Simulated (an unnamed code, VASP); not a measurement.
## As in VASP and in the unnamed code

```
As
1.0
     1.87971    1.08525    3.32769
    -1.87971    1.08525    3.32769
     0.00000   -2.17051    3.32769
As
2
Cartesian
  0.0000 0.0000 2.3023
  0.0000 0.0000 7.6808
```

Alike in both runs: functional LDA; k mesh 14 × 14 × 14; occupations gaussian, width 0.05 eV; no spin polarisation.

The unnamed code relaxed the structure, and its values are those at the end. VASP's run is a single point on that final structure, the one shown.

```csv
,VASP,unnamed code
version,VASP 6.6.1,unnamed code
potentials or method,"VASP PAW LDA potentials, release 64 (As)","scalar-relativistic, plane waves, PAW"
plane-wave cutoff (eV),520,600
valence electrons in the cell,10,30
```

|  | VASP | unnamed code | unnamed code less VASP |
| --- | --- | --- | --- |
| pressure (GPa) | 0.4 | 0.0 | -0.45 |
| rms of the force components (eV/Å) | 0.034 | 0.003 | -0.0310 |

LDA's correlation is that of Perdew and Zunger in VASP and of Perdew and Wang (1992) in the unnamed code. VASP's potentials hold 10 valence electrons a cell and the unnamed code's 30, so a difference there can come from the potentials and not from the codes.
